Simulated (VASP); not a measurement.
# Mn (Pm-3m) in VASP: single point with LDA+U

Aim: the single point of Mn with LDA+U.

Program: VASP 6.6.1. These are calculated values, not measurements. Logs are shortened: lines on timing, memory, paths and dates and some standing lists are left out, and cuts for length are marked.

**1. The cell of the first run**

The structure is cubic, space group Pm-3m (No. 221). The conventional cell has a = 2.191 Å, b = 2.191 Å, c = 2.191 Å, α = 90.00°, β = 90.00°, γ = 90.00°. Mn (site symmetry m-3m) has 6 Mn at 2.19 Å within 2.9 Å.

This isn't the form of Mn at room conditions, which is a 58-atom cubic cell.

**2. Single point, LDA+U, non-collinear spin, typed start, spin-orbit coupling**

Input file INCAR:

```
PREC = Accurate
ENCUT = 500
EDIFF = 1E-6
ISMEAR = -1
SIGMA = 0.1
LREAL = F
LASPH = T
NELM = 200
ALGO = Normal
ISIF = 2
LWAVE = F
LCHARG = F
MAGMOM = 0 0 3
LORBIT = 11
LSORBIT = T
GGA_COMPAT = F
LORBMOM = T
LMAXMIX = 4
LDAU = T
LDAUTYPE = 2
LDAUL = 2
LDAUU = 8
LDAUJ = 0
LDAUPRINT = 1
NBANDS = 24
```

Input file KPOINTS:

```
regular mesh
0
Gamma
  19 19 19
```

Input file POSCAR:

```
Mn
1.0
    2.1914154500      0.0000000000      0.0000000000
    0.0000000000      2.1914154500      0.0000000000
    0.0000000000      0.0000000000      2.1914154500
Mn
1
Direct
    0.0000000000      0.0000000000      0.0000000000
```

Potentials or basis: VASP PAW LDA potentials, release 64 (Mn_pv).

The run is started by

```sh
cat potpaw_LDA.64/Mn_pv/POTCAR > POTCAR
mpirun -np 1 vasp_ncl > vasp.out
```

OUTCAR:

```text
PREC = Accurate
   ENCUT = 500
   EDIFF = 1E-6
   ISMEAR = -1
   LREAL = F
   LASPH = T
   NELM = 200
   ISIF = 2
   LORBIT = 11
   LSORBIT = T

 ion  position               nearest neighbor table
   1  0.000  0.000  0.000-

  LATTYP: Found a simple cubic cell.
 ALAT       =     2.1914154500

  Lattice vectors:

 A1 = (   2.1914154500,   0.0000000000,   0.0000000000)
 A2 = (   0.0000000000,   2.1914154500,   0.0000000000)
 A3 = (   0.0000000000,   0.0000000000,   2.1914154500)

Analysis of symmetry for initial positions (statically):
=====================================================================
 Subroutine PRICEL returns:
 Original cell was already a primitive cell.

 Routine SETGRP: Setting up the symmetry group for a
 simple cubic supercell.

 Subroutine GETGRP returns: Found 48 space group operations
 (whereof 48 operations were pure point group operations)
 out of a pool of 48 trial point group operations.

The static configuration has the point symmetry O_h .

Analysis of symmetry for dynamics (positions and initial velocities):
=====================================================================
 Subroutine PRICEL returns:
 Original cell was already a primitive cell.

 Routine SETGRP: Setting up the symmetry group for a
 simple cubic supercell.

 Subroutine GETGRP returns: Found 48 space group operations
 (whereof 48 operations were pure point group operations)
 out of a pool of 48 trial point group operations.

The dynamic configuration has the point symmetry O_h .

Analysis of structural, dynamic, and magnetic symmetry:
=====================================================================
 Subroutine PRICEL returns:
 Original cell was already a primitive cell.

 Routine SETGRP: Setting up the symmetry group for a
 simple cubic supercell.

 Subroutine GETGRP returns: Found  8 space group operations
 (whereof  8 operations were pure point group operations)
 out of a pool of 48 trial point group operations.

The overall configuration has the point symmetry C_4h.

 Subroutine INISYM returns: Found  8 space group operations
 (whereof  8 operations are pure point group operations),
 and found     1 'primitive' translations

----------------------------------------------------------------------------------------

                                     Primitive cell

  volume of cell :      10.5238

  direct lattice vectors                    reciprocal lattice vectors
     2.191415450  0.000000000  0.000000000     0.456326070  0.000000000  0.000000000
     0.000000000  2.191415450  0.000000000     0.000000000  0.456326070  0.000000000
     0.000000000  0.000000000  2.191415450     0.000000000  0.000000000  0.456326070

  length of vectors
     2.191415450  2.191415450  2.191415450     0.456326070  0.456326070  0.456326070

  position of ions in fractional coordinates (direct lattice)
     0.000000000  0.000000000  0.000000000

  ion indices of the primitive-cell ions
   primitive index   ion index
                 1           1

----------------------------------------------------------------------------------------

 KPOINTS: regular mesh

Automatic generation of k-mesh.
 Grid dimensions read from file:
 generate k-points for:   19   19   19

 Generating k-lattice:
[... 116 lines left out ...]
 -0.0000  0.0000  0.0000  0.9451  0.0000     -0.0000  0.0000  0.0000  0.0000  0.0000
  0.0000 -0.0000  0.0000  0.0000  0.9363     -0.0009  0.0000 -0.0000 -0.0000  0.0000
[... 19 lines left out ...]
  0.1560  0.0000  0.0000 -0.0000 -0.0000      0.0000 -0.0000 -0.0000 -0.0000 -0.0016
  0.0000  0.1561  0.0000  0.0000 -0.0000      0.0000 -0.0000 -0.0000 -0.0020 -0.0000
  0.0000  0.0000  0.0959 -0.0000  0.0000      0.0000  0.0000 -0.0000 -0.0000 -0.0000
 -0.0000  0.0000 -0.0000  0.1561 -0.0000      0.0000  0.0020  0.0000 -0.0000 -0.0000
 -0.0000 -0.0000  0.0000 -0.0000  0.0954      0.0016  0.0000  0.0000  0.0000 -0.0000

 occupancies and eigenvectors

  o =  0.0951  v = -0.0000 -0.0101 -0.0000  0.0067 -0.0000 -0.0205 -0.0000  0.0000 -0.0000 -0.5527      0.0000  0.0067 -0.0000  0.0101  0.0000  0.0136 -0.0000  0.0000  0.0000 -0.8329
  o =  0.0952  v =  0.0000  0.0160  0.0000 -0.0126  0.0000  0.0000  0.0000 -0.6165 -0.0000 -0.0000      0.0000  0.0126  0.0000  0.0160 -0.0000  0.0000 -0.0000  0.7868 -0.0000  0.0000
  o =  0.1540  v = -0.0078  0.0000 -0.0000  0.0000 -0.0000  0.0000 -0.7071 -0.0000 -0.0000  0.0000      0.0000  0.0000 -0.0000  0.0000 -0.0067 -0.0000  0.0000  0.0000 -0.7071  0.0000
  o =  0.1560  v =  0.0000 -0.0007 -0.0000  0.0062  0.0000  0.1203  0.0000  0.0000  0.0000 -0.0243      0.0000  0.0062 -0.0000  0.0007  0.0000 -0.9924  0.0000 -0.0000  0.0000 -0.0029
  o =  0.1580  v = -0.0000 -0.0000 -0.0000 -0.0000  0.0000  0.0000  0.7071  0.0000  0.0010 -0.0000      0.0000 -0.0000  0.0119  0.0000 -0.0000  0.0000  0.0010 -0.0000 -0.7071 -0.0000
  o =  0.9363  v =  0.1033  0.0000  0.0000  0.0000 -0.0000  0.0000  0.0041 -0.0000  0.0000 -0.0000      0.0000 -0.0000  0.0000 -0.0000 -0.9946 -0.0000 -0.0000 -0.0000  0.0041 -0.0000
  o =  0.9365  v = -0.0000  0.0000  0.8293 -0.0000 -0.0000 -0.0000 -0.0047 -0.0000  0.0070 -0.0000      0.0000 -0.0000  0.5586  0.0000  0.0000 -0.0000  0.0070 -0.0000  0.0047  0.0000
  o =  0.9454  v = -0.0000  0.3678  0.0000 -0.6038  0.0000  0.0043  0.0000 -0.0000  0.0000 -0.0148      0.0000 -0.6038 -0.0000 -0.3678  0.0000 -0.0071  0.0000 -0.0000 -0.0000 -0.0090
  o =  0.9458  v =  0.9946 -0.0000  0.0000  0.0000  0.0000  0.0000 -0.0060 -0.0000 -0.0000 -0.0000      0.0000 -0.0000  0.0000 -0.0000  0.1032 -0.0000  0.0000  0.0000 -0.0060 -0.0000
  o =  0.9458  v =  0.0000  0.5345 -0.0000 -0.4625 -0.0000 -0.0000 -0.0000  0.0188 -0.0000  0.0000      0.0000  0.4625 -0.0000  0.5345  0.0000  0.0000 -0.0000 -0.0218 -0.0000  0.0000

 number of electron      12.9999993 magnetization       0.0000000     -0.0000000      4.1155832

 Free energy of the ion-electron system (eV)
  ---------------------------------------------------
  ext. energy  EPLUGINS =         0.00000000
  ---------------------------------------------------
  free energy    TOTEN  =        -2.34226547 eV

  energy without entropy =       -2.31404199  energy(sigma->0) =       -2.32815373

 E-fermi :  12.8371     XC(G=0): -14.2403

 val. band max:       12.8342862066   @ k =   0.1053   0.1053   0.1053
 cond. band min:      12.8386117140   @ k =   0.0000   0.4737   0.3158
 fundamental gap:      0.0043255073
 Fermi energy:        12.8371358982

 k-point     1 :       0.0000    0.0000    0.0000
  band No.  band energies     occupation
      1     -37.3795      1.00000
      2     -36.9720      1.00000
      3     -36.4466      1.00000
      4     -33.2749      1.00000
      5     -32.8721      1.00000
      6     -32.5308      1.00000
[... 637 lines left out ...]
     23      33.6286      0.00000
     24      34.6501      0.00000

 [... further k-points ...]

------------------------ aborting loop because EDIFF is reached ----------------------------------------

  FORCE on cell =-STRESS in cart. coord.  units (eV):
  Direction    XX          YY          ZZ          XY          YZ          ZX
  --------------------------------------------------------------------------------------
  -------------------------------------------------------------------------------------
  Total        8.9897215      8.9897215      8.9977967     -0.0000000      0.0000000      0.0000000
  in kB     1368.6193024   1368.6193024   1369.8486942     -0.0000056      0.0000000      0.0000000
  external PRESSURE =    1369.0290997 kB  Pullay stress =       0.0000000 kB

 VOLUME and BASIS-vectors are now :
 -----------------------------------------------------------------------------
  energy-cutoff  :      500.00
  volume of cell :       10.52
      direct lattice vectors                 reciprocal lattice vectors
     2.191415450  0.000000000  0.000000000     0.456326070  0.000000000  0.000000000
     0.000000000  2.191415450  0.000000000     0.000000000  0.456326070  0.000000000
     0.000000000  0.000000000  2.191415450     0.000000000  0.000000000  0.456326070

 POSITION                                       TOTAL-FORCE (eV/Angst)
 -----------------------------------------------------------------------------------
      0.00000      0.00000      0.00000         0.000000      0.000000      0.000000
 -----------------------------------------------------------------------------------
    total drift:                               -0.000000     -0.000000      0.000000

  FREE ENERGIE OF THE ION-ELECTRON SYSTEM (eV)
  ---------------------------------------------------
  free  energy   TOTEN  =        -2.3422654667 eV

  energy  without entropy=       -2.3140419892  energy(sigma->0) =       -2.32815373

 orbital moment (x)

 # of ion     p       d       tot
 ----------------------------------------
  1         0.000   0.000   0.000
 ----------------------------------------
            0.000   0.000   0.000

 orbital moment (y)

 # of ion     p       d       tot
 ----------------------------------------
  1        -0.000   0.000   0.000
 ----------------------------------------
           -0.000   0.000   0.000

 orbital moment (z)

 # of ion     p       d       tot
 ----------------------------------------
  1        -0.001   0.007   0.006
 ----------------------------------------
           -0.001   0.007   0.006

 Spin-Orbit-Coupling matrix elements

 Ion:    1  E_soc:     -0.0305427
 l=   1
     0.0000000    -0.0039149    -0.0038475
    -0.0039149     0.0000000    -0.0039149
    -0.0038475    -0.0039149     0.0000000
 l=   2
     0.0000000    -0.0002410     0.0000000    -0.0002410    -0.0002209
    -0.0002410     0.0000000    -0.0010565    -0.0000572    -0.0003604
     0.0000000    -0.0010565     0.0000000    -0.0010565     0.0000000
    -0.0002410    -0.0000572    -0.0010565     0.0000000    -0.0003604
    -0.0002209    -0.0003604     0.0000000    -0.0003604     0.0000000
 l=   3
     0.0000000     0.0000000     0.0000000     0.0000000     0.0000000     0.0000000     0.0000000
     0.0000000     0.0000000     0.0000000     0.0000000     0.0000000     0.0000000     0.0000000
     0.0000000     0.0000000     0.0000000     0.0000000     0.0000000     0.0000000     0.0000000
     0.0000000     0.0000000     0.0000000     0.0000000     0.0000000     0.0000000     0.0000000
     0.0000000     0.0000000     0.0000000     0.0000000     0.0000000     0.0000000     0.0000000
     0.0000000     0.0000000     0.0000000     0.0000000     0.0000000     0.0000000     0.0000000
     0.0000000     0.0000000     0.0000000     0.0000000     0.0000000     0.0000000     0.0000000

 total charge

# of ion       s       p       d       tot
------------------------------------------
    1        0.497   6.417   5.334  12.248

 magnetization (x)

# of ion       s       p       d       tot
------------------------------------------
    1       -0.000  -0.000   0.000  -0.000

 magnetization (y)

# of ion       s       p       d       tot
------------------------------------------
    1        0.000   0.000   0.000   0.000

 magnetization (z)

# of ion       s       p       d       tot
------------------------------------------
    1        0.023   0.082   4.036   4.141
```

Wall time 11 min (1 thread of Oxide Virtual Turin-like, shared host); peak memory 0.34 GiB.

What came out:

| Quantity | Value |
| --- | --- |
| Free energy | -2.3423 eV |
| Pressure | 136.9 GPa |
| Net moment | 4.12 μB per cell |
| Valence electrons inside the program's atomic spheres | Mn 12.25 |

Moments on the atoms (μB; x, y, z):
```
Mn  0.00 0.00 4.14
```

Caveat: the cell stands under pressure; the U is typed as a test and isn't derived for this compound.
